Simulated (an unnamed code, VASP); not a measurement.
# Two plane-wave programs on RbVSe3

```xyz
5
Lattice="5.7032 0.0000 0.0000 0.0000 5.7032 0.0000 0.0000 0.0000 5.7032" Properties=species:S:1:pos:R:3 pbc="T T T"
Rb    2.8516    2.8516    2.8516
V     0.0000    0.0000    0.0000
Se    0.0000    2.8516    2.8516
Se    2.8516    0.0000    2.8516
Se    2.8516    2.8516    0.0000
```

Alike in both runs: functional PBE; k mesh 4 × 4 × 4; occupations gaussian, width 0.1 eV; collinear spin.

The unnamed code relaxed the structure, and its values are those at the end. VASP's run is a single point on that final structure, the one shown.

```csv
,VASP,unnamed code
version,VASP 6.6.1,unnamed code
potentials or method,"VASP PAW PBE potentials, release 64 (Rb_sv, V_sv, Se)","scalar-relativistic, plane waves, PAW"
plane-wave cutoff (eV),500,420
valence electrons in the cell,40,70
```

|  | VASP | unnamed code | unnamed code less VASP |
| --- | --- | --- | --- |
| gap on the k mesh at the Fermi level (eV) | none | none | - |
| pressure (GPa) | 0.2 | 0.2 | -0.08 |
| net moment per atom (μB) | 0.31 | 0.31 | 0.000 |
| size of the moment on the site where the two differ most (μB) | 3.10 | 3.51 | +0.411 |

Site moments also hang on the region over which each program counts them. A gap of «none» marks a metal or a gap that the smearing closes. VASP's potentials hold 40 valence electrons a cell and the unnamed code's 70, so a difference there can come from the potentials and not from the codes.

How long it took:

|  | unnamed code | VASP |
| --- | --- | --- |
| wall time | 100 s | not given |
| run on | 1 thread | 1 core |
| processor | Intel Xeon Platinum 8488C (Sapphire Rapids) | Intel Xeon Platinum 8559C (Emerald Rapids) |
| launch command | `dft run input.yaml --threads 1 --pin off --max-ram 2560MiB --backend cpu --events-out ev --progress --plain --runs-dir out` | `mpirun -np 1 vasp_std > vasp.out` |

Each run was timed once on a shared host, so it is rough. The unnamed code's time covers its whole relaxation, of 8 steps. The unnamed code was a development build.
